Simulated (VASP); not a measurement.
Write the native input for VASP 6.6.1 that does the following.

| Item | Value |
| --- | --- |
| Task | single point |
| Functional | PBE |
| Dispersion | D3(BJ) |
| Potentials or basis | VASP PAW PBE potentials, release 64 (Te, Pt, H) |
| Cutoff | 400 eV |
| k mesh | 9 × 9 × 1 |
| Occupations | gaussian, width 0.05 eV |
| Spin | collinear spin |
| Starting moments | [0.0, 0.0, 0.0, 1.0] μB |
| Dipole correction | yes |
| Further INCAR settings | ALGO = Normal; EDIFF = 1e-06; NBANDS = 24; NELMDL = -8 |

The structure of Te2HPt lies in POSCAR:

```
Te2HPt
1.0
    3.9734936749      0.0000000000      0.0000000000
   -1.9867468374      3.4411464642      0.0000000000
    0.0000000000      0.0000000000     19.9167329162
Te Pt H
2 1 1
Direct
    0.6666666667      0.3333333333      0.2008361520
    0.3333333333      0.6666666667      0.3422616021
    0.0000000000      0.0000000000      0.2715488771
    0.3333333333      0.6666666667      0.4677841971
```

These files were run (other wordings do the same):

INCAR

```
  PREC = Accurate
  ENCUT = 400
  EDIFF = 1E-6
  ISMEAR = 0
  SIGMA = 0.05
  LREAL = False
  LASPH = True
  NELM = 200
  ALGO = Normal
  ISIF = 2
  LWAVE = False
  LCHARG = True
  ISPIN = 2
  MAGMOM = 0 0 0 1
  LORBIT = 11
  LMAXMIX = 4
  LDIPOL = True
  IDIPOL = 3
  DIPOL = 0.5 0.5 0.321
  GGA = PE
  IVDW = 12
  LELF = True
  LVHAR = True
  LVACPOTAV = True
  NBANDS = 24
  GGA_COMPAT = False
  NELMDL = -8
```

KPOINTS

```
regular mesh
0
Gamma
  9 9 1
```

Potentials or basis: VASP PAW PBE potentials, release 64 (Te, Pt, H).

Run with:

```console
$ cat potpaw_PBE.64/Te/POTCAR potpaw_PBE.64/Pt/POTCAR potpaw_PBE.64/H/POTCAR > POTCAR
$ mpirun -np 1 vasp_std > vasp.out
```

Results of the run:

* Largest force: 0.522 eV/Å
* Band gap on the k mesh: 0.09 eV (least direct gap 0.47 eV)
* Net moment: 0.98 μB per cell
* Site moments: Te +0.07, +0.03; Pt +0.11; H +0.29 μB
* Valence electrons inside the program's atomic spheres: Te 3.34, 3.32; Pt 9.39; H 0.39
* Dispersion energy per atom: -0.276 eV

Caveat: spin-orbit coupling is left out, which moves the levels of the heavy elements.

Wall time 8.7 min on 1 thread of Intel Xeon 8259CL, on a shared host, peak memory 0.46 GiB.
